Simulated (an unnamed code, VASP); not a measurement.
# AlGa3N4: VASP beside the unnamed code

```
Al Ga N
1.0
     4.46534    0.00000    0.00000
     0.00000    4.46534    0.00000
     0.00000    0.00000    4.46534
Al Ga N
1 3 4
Direct
  0.97861 0.99801 0.00469
  0.50684 0.50183 0.99494
  0.50454 0.01664 0.49631
  0.99601 0.50114 0.49419
  0.76399 0.74756 0.25953
  0.74738 0.24151 0.76309
  0.25647 0.75003 0.76467
  0.24616 0.24328 0.22258
```

Change from the starting cell: all atoms moved at random, sigma 0.05 Å a component.

Alike in both runs: task single point; functional r2SCAN; k mesh 6 × 6 × 6; occupations gaussian, width 0.05 eV; no spin polarisation.

|  | VASP | unnamed code |
| --- | --- | --- |
| version | VASP 6.6.1 | unnamed code |
| potentials or method | VASP PAW PBE potentials, release 64 (Al, Ga_d, N) | scalar-relativistic, plane waves, PAW |
| plane-wave cutoff (eV) | 520 | 500 |
| valence electrons in the cell | 62 | 62 |

|  | VASP | unnamed code | unnamed code less VASP |
| --- | --- | --- | --- |
| gap on the k mesh at the Fermi level (eV) | 2.57 | 2.57 | +0.002 |
| least direct gap on the mesh (eV) | 2.57 | 2.57 | +0.002 |
| pressure (GPa) | 2.0 | 1.2 | -0.73 |
| traceless stress, the component that is largest in VASP (GPa) | 2.50 | 2.39 | -0.106 |
| rms of the force components (eV/Å) | 0.998 | 0.982 | -0.0161 |

VASP's potentials were made for PBE, not for r2SCAN. Atom by atom the forces differ by 0.037 eV/Å (rms over components). With one functional, cell and mesh, what is left measures potentials, basis and numerics.

Time and hardware:

|  | VASP | unnamed code |
| --- | --- | --- |
| wall time | not given | 19 s |
| run on | 1 core | 2 threads |
| processor | Intel Xeon 6975P-C (Granite Rapids) | Intel Xeon 6975P-C (Granite Rapids) |
| launch command | `mpirun -np 1 vasp_std > vasp.out` | `dft run input.yaml --threads 2 --pin off --max-ram 5120MiB --backend cpu --events-out ev --progress --plain --runs-dir out` |

Each time is that of a single run on a host shared with other jobs, which can slow it. A time includes anything else that the run computed. The unnamed code was a development build. These times show the scale of the cost.
